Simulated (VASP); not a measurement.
# Ti (Fm-3m) in VASP: a series of runs

Runs on Ti. Level: r2SCAN. Tasks: single point.

Program: VASP 6.6.1. These are calculated values, not measurements. Logs are shortened: lines on timing, memory, paths and dates and some standing lists are left out, and cuts for length are marked.

### 1 The cell of the first run

It takes space group Fm-3m (No. 225, cubic). Conventional cell: a = 3.857 Å, b = 3.857 Å, c = 3.857 Å, α = 90.00°, β = 90.00°, γ = 90.00°. Within 3.6 Å of Ti (site symmetry m-3m) lie 12 Ti at 2.73 Å.

This isn't the form of Ti at room conditions, which is hcp.

### 2 Single point, r2SCAN (strain -0.050 along x and y, -0.050 along z)

POSCAR

```
Ti
1.0
    0.0000000000      1.9285000000      1.9285000000
    1.9285000000      0.0000000000      1.9285000000
    1.9285000000      1.9285000000      0.0000000000
Ti
1
Direct
    0.0000000000      0.0000000000      0.0000000000
```

INCAR.step1

```
PREC = Accurate
ENCUT = 520
ISMEAR = 0
SIGMA = 0.15
LREAL = False
LASPH = True
NELM = 100
NBANDS = 12
GGA = PE
ALGO = Normal
EDIFF = 1E-4
LWAVE = True
LCHARG = False
```

INCAR.step2

```
PREC = Accurate
ENCUT = 520
EDIFF = 1E-6
ISMEAR = 0
SIGMA = 0.15
LREAL = False
LASPH = True
NELM = 100
ALGO = Normal
ISIF = 2
LWAVE = False
LCHARG = False
METAGGA = R2SCAN
LMIXTAU = True
NBANDS = 12
ISTART = 1
```

KPOINTS

```
Automatic mesh
0
Gamma
  20 20 20
```

Potentials or basis: VASP PAW PBE potentials, release 64 (Ti_sv).

Started as:

```sh
$ cat potpaw_PBE.64/Ti_sv/POTCAR > POTCAR
$ cp INCAR.step1 INCAR
$ mpirun -np 1 vasp_std > vasp.out
$ cp INCAR.step2 INCAR
$ mpirun -np 1 vasp_std > vasp.out
```

OUTCAR:

```text
PREC = Accurate
   ENCUT = 520
   EDIFF = 1E-6
   ISMEAR = 0
   LREAL = False
   LASPH = True
   NELM = 100
   ISIF = 2
   METAGGA = R2SCAN
   ISTART = 1

 ion  position               nearest neighbor table
   1  0.000  0.000  0.000-

  LATTYP: Found a face centered cubic cell.
 ALAT       =     3.8570000000

  Lattice vectors:

 A1 = (   0.0000000000,   1.9285000000,   1.9285000000)
 A2 = (   1.9285000000,   0.0000000000,   1.9285000000)
 A3 = (   1.9285000000,   1.9285000000,   0.0000000000)

Analysis of symmetry for initial positions (statically):
=====================================================================
 Subroutine PRICEL returns:
 Original cell was already a primitive cell.

 Routine SETGRP: Setting up the symmetry group for a
 face centered cubic supercell.

 Subroutine GETGRP returns: Found 48 space group operations
 (whereof 48 operations were pure point group operations)
 out of a pool of 48 trial point group operations.

The static configuration has the point symmetry O_h .

Analysis of symmetry for dynamics (positions and initial velocities):
=====================================================================
 Subroutine PRICEL returns:
 Original cell was already a primitive cell.

 Routine SETGRP: Setting up the symmetry group for a
 face centered cubic supercell.

 Subroutine GETGRP returns: Found 48 space group operations
 (whereof 48 operations were pure point group operations)
 out of a pool of 48 trial point group operations.

The dynamic configuration has the point symmetry O_h .

 Subroutine INISYM returns: Found 48 space group operations
 (whereof 48 operations are pure point group operations),
 and found     1 'primitive' translations

----------------------------------------------------------------------------------------

                                     Primitive cell

  volume of cell :      14.3446

  direct lattice vectors                    reciprocal lattice vectors
     0.000000000  1.928500000  1.928500000    -0.259268862  0.259268862  0.259268862
     1.928500000  0.000000000  1.928500000     0.259268862 -0.259268862  0.259268862
     1.928500000  1.928500000  0.000000000     0.259268862  0.259268862 -0.259268862

  length of vectors
     2.727310855  2.727310855  2.727310855     0.449066841  0.449066841  0.449066841

  position of ions in fractional coordinates (direct lattice)
     0.000000000  0.000000000  0.000000000

  ion indices of the primitive-cell ions
   primitive index   ion index
                 1           1

----------------------------------------------------------------------------------------
[... 82 lines left out ...]
   NUPDOWN=      -1.0000    fix difference up-down
   EMIN   =  10.00;   EMAX   =-10.00  energy-range for DOS
   EFERMI =   0.00;   METHOD = LEGACY
   ISMEAR =     0;   SIGMA  =   0.15  broadening in eV -4-tet -1-fermi 0-gaus
   EFERMI_NEDOS =   21; number of points for ismear=-14 and -15
   IALGO  =     38    algorithm
   IMIX   =      4    mixing-type and parameters
     AMIX     =   0.40;   BMIX     =  1.00
     AMIX_MAG =   1.60;   BMIX_MAG =  1.00
  volume/ion in A,a.u.               =      14.34        96.80
  Fermi-wavevector in a.u.,A,eV,Ry     =   1.542549  2.914995 32.374479  2.379457
  Thomas-Fermi vector in A             =   2.648338
   LORBIT       =      0    0 simple, 1 ext, 2 COOP (PROOUT), +10 PAW based schemes
   METAGGA = R2SCAN    functional components
   LHFCALC =     F    Hartree Fock is set to
   AEXX    =    0.0000 exact exchange contribution
   IVDW    =     0    specifies the selected vdW correction
   LEPSILON=     F    determine dielectric tensor
   LRPA    =     F    only Hartree local field effects (RPA)
 non-spin polarized calculation
 Gauss-broadening in eV      SIGMA  =   0.15
  energy-cutoff  :      520.00
  volume of cell :       14.34
 maximum number of plane-waves:       396
   NGX = 11   NGY = 11   NGZ = 11

 number of electron      11.9999994 magnetization

 Free energy of the ion-electron system (eV)
  ---------------------------------------------------
  ext. energy  EPLUGINS =         0.00000000
  ---------------------------------------------------
  free energy    TOTEN  =       -12.63855305 eV

  energy without entropy =      -12.62489228  energy(sigma->0) =      -12.63172267

 E-fermi :  10.4630     XC(G=0): -13.4278

 val. band max:       10.4526160966   @ k =   0.3500   0.0500   0.0000
 cond. band min:      10.4731055343   @ k =  -0.4000   0.3000   0.1500
 fundamental gap:      0.0204894377
 Fermi energy:        10.4629978319

 k-point     1 :       0.0000    0.0000    0.0000
  band No.  band energies     occupation
      1     -48.2738      2.00000
      2     -22.7724      2.00000
      3     -22.7723      2.00000
      4     -22.7723      2.00000
      5       3.6446      2.00000
      6      11.5674      0.00000
      7      11.5674      0.00000
      8      11.5674      0.00000
      9      13.8532      0.00000
     10      13.8532      0.00000
     11      27.2751      0.00000
     12      33.1983      0.00000
[... 331 lines left out ...]
 k-point    24 :      -0.3500    0.0500    0.0000
  band No.  band energies     occupation
      1     -48.0420      2.00000
      2     -23.8398      2.00000
      3     -22.9353      2.00000
      4     -22.8931      2.00000
      5       7.0631      2.00000
      6      10.6460      0.08443
      7      11.5562      0.00000
      8      11.6707      0.00000
      9      14.4735      0.00000
     10      15.0050      0.00000
     11      23.1414      0.00000
     12      27.3872      0.00000

 [... further k-points ...]

------------------------ aborting loop because EDIFF is reached ----------------------------------------

  FORCE on cell =-STRESS in cart. coord.  units (eV):
  Direction    XX          YY          ZZ          XY          YZ          ZX
  --------------------------------------------------------------------------------------
  -------------------------------------------------------------------------------------
  Total        2.6350984      2.6350984      2.6350984      0.0000000     -0.0000000      0.0000000
  in kB      294.3191359    294.3191359    294.3191359      0.0000000     -0.0000000      0.0000000
  external PRESSURE =     294.3191359 kB  Pullay stress =       0.0000000 kB

 VOLUME and BASIS-vectors are now :
 -----------------------------------------------------------------------------
  energy-cutoff  :      520.00
  volume of cell :       14.34
      direct lattice vectors                 reciprocal lattice vectors
     0.000000000  1.928500000  1.928500000    -0.259268862  0.259268862  0.259268862
     1.928500000  0.000000000  1.928500000     0.259268862 -0.259268862  0.259268862
     1.928500000  1.928500000  0.000000000     0.259268862  0.259268862 -0.259268862

 POSITION                                       TOTAL-FORCE (eV/Angst)
 -----------------------------------------------------------------------------------
      0.00000      0.00000      0.00000         0.000000     -0.000000      0.000000
 -----------------------------------------------------------------------------------
    total drift:                                0.000000      0.000000      0.000000

  FREE ENERGIE OF THE ION-ELECTRON SYSTEM (eV)
  ---------------------------------------------------
  free  energy   TOTEN  =       -12.6385530545 eV

  energy  without entropy=      -12.6248922760  energy(sigma->0) =      -12.63172267
```

It took 2.7 min on 1 thread of Intel Xeon Platinum 8375C at 2.90GHz (Ice Lake), shared host; peak memory 0.16 GiB.

Results:

```
Free energy            : -12.6386 eV
Pressure               : 29.4 GPa
Band gap on the k mesh : zero (bands 6 and 7 overlap by 1.59 eV)
```

Levels at points of the mesh, in eV from the Fermi level:
| k point | band 4 | band 5 | band 6 | band 7 | band 8 | band 9 |
| --- | --- | --- | --- | --- | --- | --- |
| (0.00, 0.00, 0.00) | -33.24 | -6.82 | 1.10 | 1.10 | 1.10 | 3.39 |
| (0.50, 0.00, 0.00) | -33.39 | -3.19 | 0.96 | 0.96 | 1.10 | 4.76 |
| (0.50, 0.50, 0.00) | -33.67 | -3.46 | -2.42 | 3.93 | 4.81 | 5.09 |

Caveat: the cell differs from its parent crystal (strain -0.050 along x and y, -0.050 along z); the cell stands under pressure; the PAW data sets were made with another functional, which shifts forces and pressure a little.

### 3 Single point, r2SCAN (strain -0.025 along x and y, -0.025 along z)

POSCAR

```
Ti
1.0
    0.0000000000      1.9792500000      1.9792500000
    1.9792500000      0.0000000000      1.9792500000
    1.9792500000      1.9792500000      0.0000000000
Ti
1
Direct
    0.0000000000      0.0000000000      0.0000000000
```

INCAR.step1

```
ALGO     = Normal         # electronic algorithm
EDIFF    = 1E-4           # SCF threshold, eV
ENCUT    = 520            # plane-wave cutoff, eV
GGA      = PE             # functional
ISMEAR   = 0              # smearing method
LASPH    = True           # aspherical terms in the spheres
LCHARG   = False          # write CHGCAR
LREAL    = False          # projectors in reciprocal space
LWAVE    = True           # write WAVECAR
NBANDS   = 12             # bands
NELM     = 100            # most SCF steps
PREC     = Accurate       # precision mode
SIGMA    = 0.15           # smearing width, eV
```

INCAR.step2

```
ALGO     = Normal         # electronic algorithm
EDIFF    = 1E-6           # SCF threshold, eV
ENCUT    = 520            # plane-wave cutoff, eV
ISIF     = 2              # what is computed and relaxed
ISMEAR   = 0              # smearing method
ISTART   = 1            
LASPH    = True           # aspherical terms in the spheres
LCHARG   = True           # write CHGCAR
LELF     = True           # ELF
LMIXTAU  = True         
LREAL    = False          # projectors in reciprocal space
LVHAR    = True         
LWAVE    = False          # write WAVECAR
METAGGA  = R2SCAN         # meta-GGA
NBANDS   = 12             # bands
NELM     = 100            # most SCF steps
PREC     = Accurate       # precision mode
SIGMA    = 0.15           # smearing width, eV
```

KPOINTS

```
k-points
0
Gamma
  20 20 20
```

Potentials or basis: VASP PAW PBE potentials, release 64 (Ti_sv).

Started as:

```sh
$ cat potpaw_PBE.64/Ti_sv/POTCAR > POTCAR
$ cp INCAR.step1 INCAR
$ mpirun -np 1 vasp_std > vasp.out
$ cp INCAR.step2 INCAR
$ mpirun -np 1 vasp_std > vasp.out
```

Run time: 3 min. Hardware: 1 thread of Intel Xeon Platinum 8375C at 2.90GHz (Ice Lake), shared host; peak memory 0.17 GiB.

It converged, with:

* Free energy: -12.8007 eV
* Pressure: 15.6 GPa
* Band gap on the k mesh: zero (bands 6 and 7 overlap by 1.53 eV)

Levels at points of the mesh, in eV from the Fermi level:
```csv
k point,band 2,band 3,band 4,band 5,band 6,band 7,band 8,band 9,band 10,band 11
"(0.00, 0.00, 0.00)",-33.49,-33.49,-33.49,-6.70,1.07,1.07,1.07,3.15,3.15,16.39
"(0.50, 0.00, 0.00)",-34.49,-33.61,-33.61,-2.99,0.79,0.96,0.96,4.37,4.37,9.89
"(0.50, 0.50, 0.00)",-34.42,-33.83,-33.83,-3.11,-2.13,3.41,4.42,4.66,4.66,12.44
```

Caveat: the cell differs from its parent crystal (strain -0.025 along x and y, -0.025 along z); the cell stands under pressure; the PAW data sets were made with another functional, which shifts forces and pressure a little.

### 4 Single point, r2SCAN (strain +0.025 along x and y, +0.025 along z)

POSCAR

```
Ti
1.0
    0.0000000000      2.0807500000      2.0807500000
    2.0807500000      0.0000000000      2.0807500000
    2.0807500000      2.0807500000      0.0000000000
Ti
1
Direct
    0.0000000000      0.0000000000      0.0000000000
```

INCAR.step1

```
  PREC = Accurate
  ENCUT = 520
  ISMEAR = 0
  SIGMA = 0.15
  LREAL = F
  LASPH = T
  NELM = 80
  NBANDS = 12
  GGA = PE
  ALGO = Normal
  EDIFF = 1E-4
  LWAVE = T
  LCHARG = F
```

INCAR.step2

```
  PREC = Accurate
  ENCUT = 520
  EDIFF = 1E-6
  ISMEAR = 0
  SIGMA = 0.15
  LREAL = F
  LASPH = T
  NELM = 80
  ALGO = Normal
  ISIF = 2
  LWAVE = F
  LCHARG = F
  METAGGA = R2SCAN
  LMIXTAU = T
  NBANDS = 12
  ISTART = 1
```

KPOINTS

```
Automatic mesh
0
Gamma
  20 20 20
```

Started as:

```sh
$ cat potpaw_PBE.64/Ti_sv/POTCAR > POTCAR
$ cp INCAR.step1 INCAR
$ mpirun -np 1 vasp_std > vasp.out
$ cp INCAR.step2 INCAR
$ mpirun -np 1 vasp_std > vasp.out
```

Wall time 3.4 min (1 thread of Intel Xeon Platinum 8375C at 2.90GHz (Ice Lake), shared host); peak memory 0.18 GiB.

The run converged. Its results:

- Free energy: -12.8823 eV
- Pressure: -3.5 GPa
- Band gap on the k mesh: zero (bands 6 and 7 overlap by 1.38 eV)

Levels at points of the mesh, in eV from the Fermi level:
```
           k point  band 4  band 5  band 6  band 7  band 8  band 9
(0.00, 0.00, 0.00)  -33.96   -6.38    0.97    0.97    0.97    2.70
(0.50, 0.00, 0.00)  -34.04   -2.62    0.36    0.91    0.91    3.67
(0.50, 0.50, 0.00)  -34.18   -2.52   -1.67    2.64    3.73    3.89
```

Caveat: the cell differs from its parent crystal (strain +0.025 along x and y, +0.025 along z); the cell stands under tension; the PAW data sets were made with another functional, which shifts forces and pressure a little.

### 5 Single point, r2SCAN (strain +0.050 along x and y, +0.050 along z)

POSCAR

```
Ti
1.0
    0.0000000000      2.1315000000      2.1315000000
    2.1315000000      0.0000000000      2.1315000000
    2.1315000000      2.1315000000      0.0000000000
Ti
1
Direct
    0.0000000000      0.0000000000      0.0000000000
```

INCAR.step1

```
ALGO = Normal
EDIFF = 1E-4
ENCUT = 520
GGA = PE
ISMEAR = 0
LASPH = T
LCHARG = F
LREAL = F
LWAVE = T
NBANDS = 12
NELM = 100
PREC = Accurate
SIGMA = 0.15
```

INCAR.step2

```
ALGO = Normal
EDIFF = 1E-7
ENCUT = 520
ISIF = 2
ISMEAR = 0
ISTART = 1
LASPH = T
LCHARG = F
LMIXTAU = T
LREAL = F
LWAVE = F
METAGGA = R2SCAN
NBANDS = 12
NELM = 100
PREC = Accurate
SIGMA = 0.15
```

KPOINTS

```
k-points
0
Gamma
  20 20 20
```

Started as:

```sh
$ cat potpaw_PBE.64/Ti_sv/POTCAR > POTCAR
$ cp INCAR.step1 INCAR
$ mpirun -np 1 vasp_std > vasp.out
$ cp INCAR.step2 INCAR
$ mpirun -np 1 vasp_std > vasp.out
```

Wall time 3.9 min (1 thread of Intel Xeon Platinum 8375C at 2.90GHz (Ice Lake), shared host); peak memory 0.18 GiB.

Results (log left out):

```yaml
Free_energy: -12.8255 eV
Pressure: -9.8 GPa
Band_gap_on_the_k_mesh: zero (bands 6 and 7 overlap by 1.29 eV)
```

Levels at points of the mesh, in eV from the Fermi level:
| k point | band 3 | band 4 | band 5 | band 6 | band 7 | band 8 | band 9 | band 10 |
| --- | --- | --- | --- | --- | --- | --- | --- | --- |
| (0.00, 0.00, 0.00) | -34.18 | -34.18 | -6.20 | 0.91 | 0.91 | 0.91 | 2.49 | 2.49 |
| (0.50, 0.00, 0.00) | -34.24 | -34.24 | -2.46 | 0.23 | 0.88 | 0.88 | 3.35 | 3.35 |
| (0.50, 0.50, 0.00) | -34.35 | -34.35 | -2.27 | -1.49 | 2.36 | 3.42 | 3.54 | 3.54 |

Caveat: the cell differs from its parent crystal (strain +0.050 along x and y, +0.050 along z); the cell stands under tension; the PAW data sets were made with another functional, which shifts forces and pressure a little.

### 6 The runs side by side

| cell | gap on the mesh (eV) | pressure (GPa) |
| --- | --- | --- |
| a = 2.727 Å, angles 60.0°, 1 atom | none | 29.4 |
| a = 2.799 Å, angles 60.0°, 1 atom | none | 15.6 |
| a = 2.943 Å, angles 60.0°, 1 atom | none | -3.5 |
| a = 3.014 Å, angles 60.0°, 1 atom | none | -9.8 |

Alike in all rows: task single point; level r2SCAN; potentials or basis VASP PAW PBE potentials, release 64 (Ti_sv); no spin polarisation; k mesh 20 × 20 × 20; cutoff (eV) 520; smearing gaussian 0.15 eV.

Caveats: the PAW data sets were made with another functional, which shifts forces and pressure a little; the cell stands under pressure (at least some runs); the cell stands under tension (at least some runs).

Absolute energies hang on the potentials; compare differences alone.

The gap in the log of VASP goes by the Fermi energy; the results here count the filled bands.